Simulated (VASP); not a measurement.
# ZnO (Pm-3m) in VASP: a series of runs

The runs below take ZnO through single point, with HSE06.

All numbers are computed with VASP 6.6.1; they aren't measurements. Logs are shortened: lines on timing, memory, paths and dates and some standing lists are left out, and cuts for length are marked.

## (1) The cell of the first run

Symmetry: Pm-3m, No. 221, cubic system. The conventional cell has a = 2.646 Å, b = 2.646 Å, c = 2.646 Å, α = 90.00°, β = 90.00°, γ = 90.00°. Within 3.0 Å of Zn (site symmetry m-3m) lie 8 O at 2.29 Å and 6 Zn at 2.65 Å. Within 3.0 Å of O (site symmetry m-3m) lie 8 Zn at 2.29 Å and 6 O at 2.65 Å.

## (2) Single point, HSE06

POSCAR

```
ZnO
1.0
    2.6461709590      0.0000000000      0.0000000000
    0.0000000000      2.6461709590      0.0000000000
    0.0000000000      0.0000000000      2.6461709590
Zn O
1 1
Direct
    0.0000000000      0.0000000000      0.0000000000
    0.5000000000      0.5000000000      0.5000000000
```

INCAR.step1

```
  PREC = Accurate
  ENCUT = 520
  EDIFF = 1E-5
  ISMEAR = -1
  SIGMA = 0.02
  LREAL = F
  LASPH = T
  NELM = 120
  ALGO = Normal
  ISIF = 2
  LWAVE = T
  LCHARG = F
  GGA = PE
  NBANDS = 16
  GGA_COMPAT = F
```

INCAR.step2

```
  PREC = Accurate
  ENCUT = 520
  EDIFF = 1E-6
  ISMEAR = -1
  SIGMA = 0.02
  LREAL = F
  LASPH = T
  NELM = 120
  ALGO = Normal
  ISIF = 2
  LWAVE = F
  LCHARG = F
  GGA = PE
  LHFCALC = T
  HFSCREEN = 0.2079
  PRECFOCK = Normal
  ISTART = 1
  NBANDS = 16
  GGA_COMPAT = F
```

KPOINTS

```
Automatic mesh
0
Gamma
  6 6 6
```

Potentials or basis: VASP PAW PBE potentials, release 64 (Zn, O).

Run with:

```bash
$ cat potpaw_PBE.64/Zn/POTCAR potpaw_PBE.64/O/POTCAR > POTCAR
$ cp INCAR.step1 INCAR
$ mpirun -np 1 vasp_std > vasp.out
$ cp INCAR.step2 INCAR
$ mpirun -np 1 vasp_std > vasp.out
```

OUTCAR:

```text
PREC = Accurate
   ENCUT = 520
   EDIFF = 1E-6
   ISMEAR = -1
   LREAL = F
   LASPH = T
   NELM = 120
   ISIF = 2
   GGA = PE
   LHFCALC = T
   HFSCREEN = 0.2079
   PRECFOCK = Normal
   ISTART = 1

 ion  position               nearest neighbor table
   1  0.000  0.000  0.000-   2 2.29   2 2.29   2 2.29   2 2.29   2 2.29   2 2.29   2 2.29   2 2.29

   2  0.500  0.500  0.500-   1 2.29   1 2.29   1 2.29   1 2.29   1 2.29   1 2.29   1 2.29   1 2.29

  LATTYP: Found a simple cubic cell.
 ALAT       =     2.6461709590

  Lattice vectors:

 A1 = (   2.6461709590,   0.0000000000,   0.0000000000)
 A2 = (   0.0000000000,   2.6461709590,   0.0000000000)
 A3 = (   0.0000000000,   0.0000000000,   2.6461709590)

Analysis of symmetry for initial positions (statically):
=====================================================================
 Subroutine PRICEL returns:
 Original cell was already a primitive cell.

 Routine SETGRP: Setting up the symmetry group for a
 simple cubic supercell.

 Subroutine GETGRP returns: Found 48 space group operations
 (whereof 48 operations were pure point group operations)
 out of a pool of 48 trial point group operations.

The static configuration has the point symmetry O_h .

Analysis of symmetry for dynamics (positions and initial velocities):
=====================================================================
 Subroutine PRICEL returns:
 Original cell was already a primitive cell.

 Routine SETGRP: Setting up the symmetry group for a
 simple cubic supercell.

 Subroutine GETGRP returns: Found 48 space group operations
 (whereof 48 operations were pure point group operations)
 out of a pool of 48 trial point group operations.

The dynamic configuration has the point symmetry O_h .

 Subroutine INISYM returns: Found 48 space group operations
 (whereof 48 operations are pure point group operations),
 and found     1 'primitive' translations

----------------------------------------------------------------------------------------

                                     Primitive cell
[... 85 lines left out ...]
   NELM   =    120;   NELMIN=  2; NELMDL=  0     # of ELM steps
   EDIFF  = 0.1E-05   stopping-criterion for ELM
   LREAL  =      F    real-space projection
   EDIFFG = 0.1E-04   stopping-criterion for IOM
   NSW    =      0    number of steps for IOM
   IBRION =     -1    ionic relax: 0-MD 1-quasi-New 2-CG
   NFREE  =      0    steps in history (QN), initial steepest desc. (CG)
   ISIF   =      2    stress and relaxation
   ISYM   =      3    0-nonsym 1-usesym 2-fastsym
   POTIM  = 0.5000    time-step for ionic-motion
   TEBEG  =    0.0;   TEEND  =   0.0 temperature during run
   PSTRESS=    0.0 pullay stress
   NELECT =      18.0000    total number of electrons
   NUPDOWN=      -1.0000    fix difference up-down
   EMIN   =  10.00;   EMAX   =-10.00  energy-range for DOS
   EFERMI =   0.00;   METHOD = LEGACY
   ISMEAR =    -1;   SIGMA  =   0.02  broadening in eV -4-tet -1-fermi 0-gaus
   EFERMI_NEDOS =   21; number of points for ismear=-14 and -15
   IALGO  =     38    algorithm
   IMIX   =      1    mixing-type and parameters
     AMIX     =   0.40;   BMIX     =  1.00
     AMIX_MAG =   1.60;   BMIX_MAG =  1.00
  volume/ion in A,a.u.               =       9.26        62.52
  Fermi-wavevector in a.u.,A,eV,Ry     =   1.621366  3.063938 35.767379  2.628828
  Thomas-Fermi vector in A             =   2.715154
   LORBIT       =      0    0 simple, 1 ext, 2 COOP (PROOUT), +10 PAW based schemes
   GGA     = PE    functional components
   LHFCALC =     T    Hartree Fock is set to
   PRECFOCK=normal    Normal, Fast or Accurate (Low or Medium for compatibility)
   ENCUT4O =  -1.0   cutoff for four orbital integrals eV
   NKREDX  =     1    reduce k-point grid by
   NKREDY  =     1    reduce k-point grid by
   NKREDZ  =     1    reduce k-point grid by
   AEXX    =    0.2500 exact exchange contribution
   HFSCREEN=    0.2079 screening length (either q_TF or 0.3 A-1)
   HFSCREENC=   0.2079 screening length for correlation (either q_TF or 0.3 A-1)
   ENCUTFOCK=  -1.0 apply spherical cutoff to Coloumb kernel
   IVDW    =     0    specifies the selected vdW correction
   LEPSILON=     F    determine dielectric tensor
   LRPA    =     F    only Hartree local field effects (RPA)
 non-spin polarized calculation
  energy-cutoff  :      520.00
  volume of cell :       18.53
 maximum number of plane-waves:       512
 NGX is ok and might be reduce to    20

 number of electron      18.0000025 magnetization

 Free energy of the ion-electron system (eV)
  ---------------------------------------------------
  ext. energy  EPLUGINS =         0.00000000
  ---------------------------------------------------
  free energy    TOTEN  =        -9.79322532 eV

  energy without entropy =       -9.79322532  energy(sigma->0) =       -9.79322532

 E-fermi :   2.9744     XC(G=0): -10.3822

 val. band max:        2.5439993395   @ k =   0.5000   0.0000   0.0000
 cond. band min:       3.3506169820   @ k =   0.0000   0.0000   0.0000
 fundamental gap:      0.8066176426
 Fermi energy:         2.9743737087

 k-point     1 :       0.0000    0.0000    0.0000
  band No.  band energies     occupation
      1     -17.9750      2.00000
      2      -5.4087      2.00000
      3      -5.4087      2.00000
      4      -4.2975      2.00000
      5      -4.2975      2.00000
      6      -4.2975      2.00000
[... 357 lines left out ...]
      3      -6.1038      2.00000
      4      -6.1038      2.00000
      5      -3.8944      2.00000
      6      -3.8944      2.00000
[... 8 lines left out ...]
     15      26.3338      0.00000
     16      26.3338      0.00000

------------------------ aborting loop because EDIFF is reached ----------------------------------------

  FORCE on cell =-STRESS in cart. coord.  units (eV):
  Direction    XX          YY          ZZ          XY          YZ          ZX
  --------------------------------------------------------------------------------------
  -------------------------------------------------------------------------------------
  Total        0.1486898      0.1486898      0.1486898      0.0000000     -0.0000000      0.0000000
  in kB       12.8569560     12.8569560     12.8569560      0.0000000     -0.0000000      0.0000000
  external PRESSURE =      12.8569560 kB  Pullay stress =       0.0000000 kB

 VOLUME and BASIS-vectors are now :
 -----------------------------------------------------------------------------
  energy-cutoff  :      520.00
  volume of cell :       18.53
      direct lattice vectors                 reciprocal lattice vectors
     2.646170959  0.000000000  0.000000000     0.377904533  0.000000000  0.000000000
     0.000000000  2.646170959  0.000000000     0.000000000  0.377904533  0.000000000
     0.000000000  0.000000000  2.646170959     0.000000000  0.000000000  0.377904533

 POSITION                                       TOTAL-FORCE (eV/Angst)
 -----------------------------------------------------------------------------------
      0.00000      0.00000      0.00000         0.000000      0.000000      0.000000
      1.32309      1.32309      1.32309         0.000000      0.000000      0.000000
 -----------------------------------------------------------------------------------
    total drift:                                0.000001      0.000003      0.000004

  FREE ENERGIE OF THE ION-ELECTRON SYSTEM (eV)
  ---------------------------------------------------
  free  energy   TOTEN  =        -9.7932253238 eV

  energy  without entropy=       -9.7932253238  energy(sigma->0) =       -9.79322532
```

OUTCAR.step1:

```text
PREC = Accurate
   ENCUT = 520
   EDIFF = 1E-5
   ISMEAR = -1
   LREAL = F
[... 596 lines left out ...]
      0.00000      0.00000      0.00000         0.000000      0.000000      0.000000
      1.32309      1.32309      1.32309         0.000000      0.000000      0.000000
 -----------------------------------------------------------------------------------
    total drift:                               -0.000000      0.000000      0.000000

  FREE ENERGIE OF THE ION-ELECTRON SYSTEM (eV)
  ---------------------------------------------------
  free  energy   TOTEN  =        -7.4590180007 eV

  energy  without entropy=       -7.4583926380  energy(sigma->0) =       -7.45870532
```

Wall time 19 min (1 thread of Oxide Virtual Turin-like, shared host); peak memory 0.21 GiB.

Results:

| Quantity | Value |
| --- | --- |
| Free energy | -9.7932 eV |
| Pressure | 1.3 GPa |
| Band gap on the k mesh | 0.81 eV (least direct gap 2.12 eV) |

Caveat: the structure was generated, so it needn't be the stable form of ZnO; the PAW data sets were made with another functional, which shifts forces and pressure a little.

## (3) Single point, HSE06

POSCAR is that of step 2.

INCAR.step1

```
SYSTEM = ZnO
  PREC = Accurate
  ENCUT = 520
  EDIFF = 1E-5
  ISMEAR = -1
  SIGMA = 0.02
  LREAL = .False.
  LASPH = .True.
  NELM = 120
  ALGO = Normal
  ISIF = 2
  LWAVE = .True.
  LCHARG = .False.
  NBANDS = 16
  GGA = PE
  GGA_COMPAT = .False.
```

INCAR.step2

```
SYSTEM = ZnO
  PREC = Accurate
  ENCUT = 520
  EDIFF = 1E-6
  ISMEAR = -1
  SIGMA = 0.02
  LREAL = .False.
  LASPH = .True.
  NELM = 120
  ALGO = Normal
  ISIF = 2
  LWAVE = .False.
  LCHARG = .False.
  GGA = PE
  LHFCALC = .True.
  HFSCREEN = 0.2079
  PRECFOCK = Normal
  NBANDS = 16
  ISTART = 1
  GGA_COMPAT = .False.
```

KPOINTS

```
regular mesh
0
Gamma
  6 6 6
  0 0 0
```

Potentials or basis: VASP PAW PBE potentials, release 64 (Zn, O).

Run with:

```bash
$ cat potpaw_PBE.64/Zn/POTCAR potpaw_PBE.64/O/POTCAR > POTCAR
$ cp INCAR.step1 INCAR
$ mpirun -np 1 vasp_std > vasp.out
$ cp INCAR.step2 INCAR
$ mpirun -np 1 vasp_std > vasp.out
```

It took 27 min on 1 thread of Oxide Virtual Turin-like, shared host; peak memory 0.2 GiB.

It converged, with:

* Free energy: -9.7932 eV
* Pressure: 1.3 GPa
* Band gap on the k mesh: 0.81 eV (least direct gap 2.12 eV)

Levels at points of the mesh, in eV from the valence-band top:
```tsv
k point	band 7	band 8	band 9	band 10	band 11	band 12
(0.00, 0.00, 0.00)	-1.31	-1.31	-1.31	0.81	16.04	16.04
(0.50, 0.00, 0.00)	-5.52	0.00	0.00	6.92	8.97	18.13
(0.50, 0.50, 0.00)	-5.47	-5.47	-0.14	4.39	12.58	12.58
(0.50, 0.50, 0.50)	-1.76	-1.76	-1.76	7.15	7.15	7.15
```

Caveat: the structure was generated, so it needn't be the stable form of ZnO; the PAW data sets were made with another functional, which shifts forces and pressure a little. A k mesh can miss the band edges.
